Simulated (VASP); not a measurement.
Runs of VASP 6.6.1 on K. The typed cell holds 2 atoms: a = 4.398 Å, b = 4.419 Å, c = 8.579 Å, α = 104.64°, β = 104.87°, γ = 89.15°. 

| k mesh | gap on the mesh (eV) | pressure (GPa) | largest force (eV/Å) |
| --- | --- | --- | --- |
| 4 × 4 × 2 | none | -0.1 | 0.07 |
| 6 × 6 × 4 | none | -0.1 | 0.08 |
| 8 × 8 × 4 | none | -0.1 | 0.07 |
| 2 × 2 × 1 | none | 0.3 | (a) |

Alike in all rows: task single point; level PBEsol; potentials or basis VASP PAW PBE potentials, release 64 (K_sv); no spin polarisation; cell as given; cutoff (eV) 520; smearing gaussian 0.1 eV.

Q: Estimate the missing entries.

A: (a) 0.06.

Caveats: some runs use coarse meshes; the PAW data sets were made with another functional, which shifts forces and pressure a little.

A gap of «none» marks levels without a gap at the run's occupations.

Run times: 4 timed runs behind this (PBEsol single point; inputs of 2 atoms) needed 5.8 s to 1.9 min of wall time each, on one MPI rank of Intel Xeon 6975P-C (Granite Rapids). Launch command: `mpirun -np 1 vasp_std > vasp.out`. The hosts were shared, so the times are rough.
